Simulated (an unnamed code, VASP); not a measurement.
One calculation of Hf3H8, two programs

```
Hf H
1.0
     4.65659   -0.00023    0.00035
    -0.00023    4.65628   -0.00026
     0.00034   -0.00026    4.65566
Hf H
3 8
Direct
  0.50001 0.00000 0.00000
  0.99999 0.50002 0.00000
  0.00000 0.00001 0.50001
  0.74541 0.74544 0.74543
  0.25457 0.25456 0.74542
  0.25462 0.74537 0.25463
  0.74546 0.25452 0.25453
  0.74539 0.74541 0.25462
  0.25458 0.25458 0.25457
  0.74535 0.25467 0.74537
  0.25461 0.74542 0.74543
```

Change from the starting cell: cell x1, atoms moved at random (sigma 0.15 Å) and cell strained at random (1.5 %), then relaxed without symmetry.

Alike in both runs: functional PBE; k mesh 6 × 6 × 6; occupations gaussian, width 0.2 eV; no spin polarisation.

The unnamed code relaxed the structure, and its values are those at the end. VASP's run is a single point on that final structure, the one shown.

|  | VASP | unnamed code |
| --- | --- | --- |
| version | VASP 6.6.1 | unnamed code |
| potentials or method | VASP PAW PBE potentials, release 64 (Hf_pv, H) | scalar-relativistic, plane waves, PAW |
| plane-wave cutoff (eV) | 520 | 420 |
| valence electrons in the cell | 38 | 86 |

|  | VASP | unnamed code | unnamed code less VASP |
| --- | --- | --- | --- |
| gap on the k mesh at the Fermi level (eV) | none | none | - |
| pressure (GPa) | -0.7 | 0.0 | +0.69 |
| rms of the force components (eV/Å) | 0.007 | 0.001 | -0.0058 |

A gap of «none» marks a metal or a gap that the smearing closes. VASP's potentials hold 38 valence electrons a cell and the unnamed code's 86, so a difference there can come from the potentials and not from the codes.

Neither program's run includes spin-orbit coupling.

Run times:

- unnamed code: 120 s of wall time on 4 threads of an Arm Neoverse V1, started by `dft run input.yaml --threads 4 --pin off --max-ram 8192MiB --backend cpu --events-out ev --progress --plain --runs-dir out`.

Each time is that of a single run on a host shared with other jobs, which can slow it. The unnamed code's time covers its whole relaxation, of 6 steps. The unnamed code was a development build. These times show the scale of the cost.
